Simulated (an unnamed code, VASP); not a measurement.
Two plane-wave programs on InP

INCAR

```
ALGO = Normal
EDIFF = 1E-6
ENCUT = 500
GGA = PE
GGA_COMPAT = F
ISIF = 2
ISMEAR = 0
LASPH = T
LCHARG = T
LELF = T
LREAL = F
LVHAR = T
LWAVE = F
NBANDS = 16
NELM = 120
PREC = Accurate
SIGMA = 0.1
```

The input KPOINTS:

```
k-points
0
Gamma
  12 12 12
```

POSCAR

```
InP
1.0
    0.0000000000      2.9058475500      2.9486725500
    2.9486725500      0.0000000000      2.9486725500
    2.9486725500      2.9058475500      0.0000000000
In P
1 1
Direct
    0.0105078809     -0.0105078809      0.0105078809
    0.4894921191      0.5105078809      0.4894921191
```

Input for the unnamed code:

```yaml
crystal:
  lattice:
    - [0.0, 2.90584755, 2.94867255]
    - [2.94867255, 0.0, 2.94867255]
    - [2.94867255, 2.90584755, 0.0]
  atoms:
    - { symbol: In, position: [0.0105078809, -0.0105078809, 0.0105078809] }
    - { symbol: P, position: [0.4894921191, 0.5105078809, 0.4894921191] }
basis:
  ecutwfc: 420
kpoints:
  mp_grid: { grid: [12, 12, 12] }
hamiltonian:
  xc: pbe
scf:
  occupations: { method: gaussian, width: 0.1 }
output:
  forces: true
  stress: true
  eigenvalues: true
```

Alike in both runs: task single point; functional PBE; k mesh 12 × 12 × 12; occupations gaussian, width 0.1 eV; no spin polarisation.

|  | VASP | unnamed code |
| --- | --- | --- |
| version | VASP 6.6.1 | unnamed code |
| potentials or method | VASP PAW PBE potentials, release 64 (In_d, P) | scalar-relativistic, plane waves, PAW |
| plane-wave cutoff (eV) | 500 | 420 |
| valence electrons in the cell | 18 | 18 |

VASP gave:

```
gap on the k mesh at the Fermi level (eV)                     : none
pressure (GPa)                                                : -8.1
traceless stress, the component that is largest in VASP (GPa) : 0.90
rms of the force components (eV/Å)                            : 0.030
```

**Question.** What did the unnamed code give for the same quantities?

**Answer.** gap on the k mesh at the Fermi level (eV): none; pressure (GPa): -8.1; traceless stress, the component that is largest in VASP (GPa): 0.91; rms of the force components (eV/Å): 0.030.

Atom by atom the forces differ by 0.001 eV/Å (rms over components). A gap of «none» marks a metal or a gap that the smearing closes. The functional is the same, so the differences come from potentials, cutoffs and numerics.
